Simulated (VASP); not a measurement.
Write the native input for VASP 6.6.1 that does the following.

* Task: relaxation of shape and atoms at fixed volume
* Functional: PBE
* Potentials or basis: VASP PAW PBE potentials, release 64 (Ir, W_sv)
* Cutoff: 500 eV
* k mesh: 6 × 6 × 12
* Occupations: gaussian, width 0.1 eV
* Spin: no spin polarisation
* Dipole correction: no
* Further INCAR settings: ALGO = Normal; EDIFF = 1e-07; IBRION = 2; EDIFFG = -0.01; NSW = 50; ISIF = 4

The structure of Ir4W lies in POSCAR:

```
Ir4W
1.0
    5.5306027690      0.0000000000      0.0000000000
    0.0000000000      5.5306027690      0.0000000000
    0.0000000000      0.0000000000      2.6881917570
Ir W
4 1
Direct
    0.2818683776      0.2818683776      0.5000000000
    0.7181316224      0.7181316224      0.5000000000
    0.7181316224      0.2818683776      0.5000000000
    0.2818683776      0.7181316224      0.5000000000
    0.0000000000      0.0000000000      0.0000000000
```

The input as run:

INCAR

```
ALGO     = Normal         # electronic algorithm
EDIFF    = 1E-7           # SCF threshold, eV
EDIFFG   = -0.01          # ionic threshold
ENCUT    = 500            # plane-wave cutoff, eV
GGA      = PE             # functional
GGA_COMPAT= False        
IBRION   = 2              # ionic algorithm
ISIF     = 4              # what is computed and relaxed
ISMEAR   = 0              # smearing method
LASPH    = True           # aspherical terms in the spheres
LCHARG   = False          # write CHGCAR
LREAL    = False          # projectors in reciprocal space
LWAVE    = False          # write WAVECAR
NELM     = 120            # most SCF steps
NELMIN   = 4            
NSW      = 50             # ionic steps
PREC     = Accurate       # precision mode
SIGMA    = 0.1            # smearing width, eV
```

KPOINTS

```
k-points
0
Gamma
  6 6 12
```

Potentials or basis: VASP PAW PBE potentials, release 64 (Ir, W_sv).

Launch:

```sh
$ cat potpaw_PBE.64/Ir/POTCAR potpaw_PBE.64/W_sv/POTCAR > POTCAR
$ mpirun -np 1 vasp_std > vasp.out
```

Results of the run:

```
Energy gained by relaxing    : 0.0 meV/atom
Ionic steps                  : 4
Pressure after relaxing      : 18.5 GPa
Largest force after relaxing : 0.006 eV/Å
Band gap on the k mesh       : zero (bands 25 and 26 overlap by 3.32 eV)
```

Caveat: spin-orbit coupling is left out, which moves the levels of the heavy elements.

It took 6.4 min on 1 thread of Oxide Virtual Turin-like Processor (shared host), peak memory 0.25 GiB.
